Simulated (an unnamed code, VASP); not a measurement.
One calculation of BN, two programs

File INCAR:

```
PREC = Accurate ; ENCUT = 520
EDIFF = 1E-6 ; ISMEAR = 0
SIGMA = 0.02 ; LREAL = False
LASPH = True ; NELM = 120
ALGO = Normal ; ISIF = 2
LWAVE = False ; LCHARG = True
LDIPOL = True ; IDIPOL = 3
DIPOL = 0.5 0.5 0.500 ; GGA = CA
LELF = True ; LVHAR = True
LVACPOTAV = True ; NBANDS = 11
GGA_COMPAT = False ; NELMDL = -8
```

The input KPOINTS:

```
regular mesh
0
Gamma
  12 12 1
```

POSCAR

```
BN
1.0
    2.3010000000      0.0000000000      0.0000000000
   -1.1505000000      1.9927244541      0.0000000000
    0.0000000000      0.0000000000     28.0000000000
B N
1 1
Direct
    0.3333333333      0.6666666667      0.5051071429
    0.6666666667      0.3333333333      0.4948928571
```

Input for the unnamed code:

```yaml
crystal:
  lattice:
    - [2.301, 0.0, 0.0]
    - [-1.1505, 1.9927244541, 0.0]
    - [0.0, 0.0, 28.0]
  atoms:
    - { symbol: B, position: [0.3333333333, 0.6666666667, 0.5051071429] }
    - { symbol: "N", position: [0.6666666667, 0.3333333333, 0.4948928571] }
  periodic: [true, true, false]
basis:
  ecutwfc: 420
kpoints:
  mp_grid: { grid: [12, 12, 1] }
hamiltonian:
  xc: lda
scf:
  occupations: { method: gaussian, width: 0.02 }
output:
  forces: true
  stress: true
  eigenvalues: true
```

Alike in both runs: task single point; functional LDA; k mesh 12 × 12 × 1; occupations gaussian, width 0.02 eV; no spin polarisation.

|  | VASP | unnamed code |
| --- | --- | --- |
| version | VASP 6.6.1 | unnamed code |
| potentials or method | VASP PAW LDA potentials, release 64 (B, N), cutoff 520 eV | scalar-relativistic, plane waves, PAW |
| valence electrons in the cell | 8 | 8 |

|  | VASP | unnamed code | unnamed code less VASP |
| --- | --- | --- | --- |
| gap on the k mesh at the Fermi level (eV) | 3.12 | 3.14 | +0.021 |
| least direct gap on the mesh (eV) | 3.36 | 3.37 | +0.008 |
| rms of the force components (eV/Å) | 2.101 | 2.101 | +0.0004 |

LDA's correlation is that of Perdew and Zunger in VASP and of Perdew and Wang (1992) in the unnamed code. Atom by atom the forces differ by 0.000 eV/Å (rms over components).

Run times:

|  | unnamed code | VASP |
| --- | --- | --- |
| wall time | 1.6 s | not given |
| run on | 1 thread | 1 core |
| processor | Intel Xeon 6975P-C (Granite Rapids) | Intel Xeon Platinum 8375C (Ice Lake) |
| launch command | `dft run input.yaml --threads 1 --pin off --max-ram 3072MiB --backend cpu --events-out ev --progress --plain --runs-dir out` | `mpirun -np 1 vasp_std > vasp.out` |

Each run was timed once on a shared host, so it is rough. A time includes anything else that the run computed. The unnamed code was a development build. These times show the scale of the cost.
